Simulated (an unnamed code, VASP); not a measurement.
**GaSb in VASP and in the unnamed code**

```
Ga Sb
1.0
     0.00000    3.02342    3.02342
     3.02342    0.00000    3.02342
     3.02342    3.02342    0.00000
Ga Sb
1 1
Direct
  0.00000 0.00000 0.00000
  0.25000 0.25000 0.25000
```

Alike in both runs: functional LDA; k mesh 8 × 8 × 8; occupations gaussian, width 0.01 eV; no spin polarisation.

The unnamed code relaxed the structure, and its values are those at the end. VASP's run is a single point on that final structure, the one shown.

```csv
,VASP,unnamed code
version,VASP 6.6.1,unnamed code
potentials or method,"VASP PAW LDA potentials, release 64 (Ga_d, Sb), cutoff 500 eV","scalar-relativistic, plane waves, PAW"
valence electrons in the cell,18,28
```

|  | VASP | unnamed code | unnamed code less VASP |
| --- | --- | --- | --- |
| gap on the k mesh at the Fermi level (eV) | 0.13 | 0.08 | -0.051 |
| least direct gap on the mesh (eV) | 0.13 | 0.08 | -0.051 |
| pressure (GPa) | 0.2 | 0.0 | -0.20 |

LDA's correlation is that of Perdew and Zunger in VASP and of Perdew and Wang (1992) in the unnamed code. VASP's potentials hold 18 valence electrons a cell and the unnamed code's 28, so a difference there can come from the potentials and not from the codes.

Spin-orbit coupling is off throughout.

Run times:

|  | VASP | unnamed code |
| --- | --- | --- |
| wall time | not given | 4 s |
| run on | 1 core | 4 threads |
| processor | Intel Xeon Platinum 8559C (Emerald Rapids) | Arm Neoverse V1 |
| launch command | `mpirun -np 1 vasp_std > vasp.out` | `dft run input.yaml --threads 4 --pin off --max-ram 10240MiB --backend cpu --events-out ev --progress --plain --runs-dir out` |

Each time is that of a single run on a host shared with other jobs, which can slow it. The unnamed code's time covers its whole relaxation, of 3 steps. The unnamed code was a development build.
